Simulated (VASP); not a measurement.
Fe, 1 atom in the cell. The structure is cubic, space group Im-3m (No. 229). Conventional cell: a = 2.850 Å, b = 2.850 Å, c = 2.850 Å, α = 90.00°, β = 90.00°, γ = 90.00°. Within 3.3 Å of Fe (site symmetry m-3m) lie 14 Fe at 2.47 to 2.85 Å. 

- Program: VASP 6.6.1
- Task: single point
- Functional: revPBE
- Potentials or basis: VASP PAW PBE potentials, release 64 (Fe)
- Cutoff: 520 eV
- k mesh: 13 × 13 × 13
- Occupations: fermi-dirac, width 0.05 eV
- Spin: collinear spin, ferromagnetic start
- Starting moments: [3.0] μB
- Dipole correction: no
- Further INCAR settings: ALGO = Normal; EDIFF = 1e-07; NBANDS = 14

Potentials or basis: VASP PAW PBE potentials, release 64 (Fe).

Run with:

```console
$ cat potpaw_PBE.64/Fe/POTCAR > POTCAR
$ mpirun -np 1 vasp_std > vasp.out
```

Hardware: 1 thread of Intel Xeon 8259CL, with other jobs on the host.

Question: Estimate the wall time of this run.

Answer: Wall time 2.5 min on 1 thread of Intel Xeon 8259CL (shared host), peak memory 0.2 GiB. Counts: scf iterations 15, k points 343.
